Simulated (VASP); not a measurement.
Write the native input for VASP 6.6.1 that does the following.

| Quantity | Value |
| --- | --- |
| Task | relaxation of cell and atoms |
| Functional | revPBE |
| Potentials or basis | VASP PAW PBE potentials, release 64 (As_d) |
| Cutoff | 510 eV |
| k mesh | 10 × 10 × 10 |
| Occupations | fermi-dirac, width 0.1 eV |
| Spin | no spin polarisation |
| Dipole correction | no |
| Further INCAR settings | ALGO = Normal; EDIFF = 1e-07; IBRION = 2; EDIFFG = -0.01; NSW = 80; ISIF = 3 |

The structure of As lies in POSCAR:

```
As
1.0
    1.8807975058      1.0858789463      3.5140618606
   -1.8807975058      1.0858789463      3.5140618606
    0.0000000000     -2.1717578925      3.5140618606
As
2
Direct
    0.7740000000      0.7740000000      0.7740000000
    0.2260000000      0.2260000000      0.2260000000
```

One way to write it, as run:

INCAR

```
SYSTEM = As
PREC     = Accurate       ! precision mode
ENCUT    = 510            ! plane-wave cutoff, eV
EDIFF    = 1E-7           ! SCF threshold, eV
ISMEAR   = -1             ! smearing method
SIGMA    = 0.1            ! smearing width, eV
LREAL    = .FALSE.        ! projectors in reciprocal space
LASPH    = .TRUE.         ! aspherical terms in the spheres
NELM     = 120            ! most SCF steps
ALGO     = Normal         ! electronic algorithm
ISIF     = 3              ! what is computed and relaxed
LWAVE    = .FALSE.        ! write WAVECAR
LCHARG   = .FALSE.        ! write CHGCAR
GGA      = RE             ! functional
IBRION   = 2              ! ionic algorithm
NSW      = 80             ! ionic steps
EDIFFG   = -0.01          ! ionic threshold
GGA_COMPAT= .FALSE.      
NELMIN   = 4
```

KPOINTS

```
Automatic mesh
0
G
  10 10 10
  0 0 0
```

Potentials or basis: VASP PAW PBE potentials, release 64 (As_d).

The run is started by

```sh
$ cat potpaw_PBE.64/As_d/POTCAR > POTCAR
$ mpirun -np 1 vasp_std > vasp.out
```

Results of the run:

The relaxed volume is 29.63 Å³/atom, the relaxed cell is a = 5.541 Å, b = 5.541 Å, c = 5.541 Å, α = 38.51°, β = 38.51°, γ = 38.51° and the space group after relaxing (to 0.1 Å) is R-3m (No. 166). The energy gained by relaxing is 49.5 meV/atom and the ionic steps are 40. The pressure after relaxing is 0.0 GPa.

Caveat: the volume moved by over 15 % at a fixed basis, so the end points are rough; the PAW data sets were made with another functional, which shifts forces and pressure a little.

It took 29 min on 1 thread of Intel(R) Xeon(R) Platinum 8488C (Sapphire Rapids), on a shared host, peak memory 0.23 GiB.
